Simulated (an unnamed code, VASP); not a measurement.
# KF: VASP beside the unnamed code

The input INCAR:

```
PREC = Accurate
ENCUT = 600
EDIFF = 1E-6
ISMEAR = 0
SIGMA = 0.15
LREAL = F
LASPH = T
NELM = 80
ALGO = Normal
ISIF = 3
LWAVE = F
LCHARG = F
GGA = PE
IBRION = 2
NSW = 36
EDIFFG = -0.08
```

KPOINTS

```
regular mesh
0
Gamma
  4 4 1
```

The input POSCAR:

```
KF
1.0
    3.9586029800      0.0000000000      0.0000000000
   -1.9793014900      3.4282507400      0.0000000000
    0.0000000000      0.0000000000     13.1428443900
K F
4 4
Direct
    0.3333333300      0.6666666700      0.2500000000
    0.6666666700      0.3333333300      0.7500000000
    0.0000000000      0.0000000000      0.0000000000
    0.0000000000      0.0000000000      0.5000000000
    0.3333333300      0.6666666700      0.6183000200
    0.6666666700      0.3333333300      0.1183000200
    0.3333333300      0.6666666700      0.8816999800
    0.6666666700      0.3333333300      0.3816999800
```

Input for the unnamed code:

```yaml
crystal:
  lattice:
    - [3.95860298, 0.0, 0.0]
    - [-1.97930149, 3.42825074, 0.0]
    - [0.0, 0.0, 13.14284439]
  atoms:
    - { symbol: K, position: [0.33333333, 0.66666667, 0.25] }
    - { symbol: K, position: [0.66666667, 0.33333333, 0.75] }
    - { symbol: K, position: [0.0, 0.0, 0.0] }
    - { symbol: K, position: [0.0, 0.0, 0.5] }
    - { symbol: F, position: [0.33333333, 0.66666667, 0.61830002] }
    - { symbol: F, position: [0.66666667, 0.33333333, 0.11830002] }
    - { symbol: F, position: [0.33333333, 0.66666667, 0.88169998] }
    - { symbol: F, position: [0.66666667, 0.33333333, 0.38169998] }
basis:
  ecutwfc: 420
kpoints:
  mp_grid: { grid: [4, 4, 1] }
hamiltonian:
  xc: pbe
scf:
  occupations: { method: gaussian, width: 0.15 }
  lower_state_search: "off"
output:
  forces: true
  stress: true
  eigenvalues: true
relax:
  adjacent_minimum: "off"
  f_tol: 0.08
  max_steps: 16
  cell: { stress_tol: 0.8 }
```

Change from the starting cell: species swapped into the ScTe type (P6_3/mmc, No. 194).

Alike in both runs: task relaxation of cell and atoms; functional PBE; k mesh 4 × 4 × 1; occupations gaussian, width 0.15 eV; no spin polarisation.

|  | VASP | unnamed code |
| --- | --- | --- |
| version | VASP 6.6.1 | unnamed code |
| potentials or method | VASP PAW PBE potentials, release 64 (K_sv, F) | scalar-relativistic, plane waves, PAW |
| plane-wave cutoff (eV) | 600 | 420 |
| valence electrons in the cell | 64 | 64 |

VASP gave:

| Item | Value |
| --- | --- |
| gap on the k mesh at the Fermi level, each at its own relaxed structure (eV) | 5.74 |
| relaxed volume (Å³/atom) | 19.81 |
| relaxed length of the cell vector where the two differ most in proportion (Å) | 12.796 |

Question: What did the unnamed code give for the same quantities?

Answer: gap on the k mesh at the Fermi level, each at its own relaxed structure (eV): 5.69; relaxed volume (Å³/atom): 20.08; relaxed length of the cell vector where the two differ most in proportion (Å): 12.863.

The k mesh is coarse, so the values compare programs but aren't converged.

Wall times: PBE cell relaxation in the unnamed code, 8.1 s on one thread of Arm Neoverse V2. The hosts were shared, so the times are rough. The unnamed code was a development build.
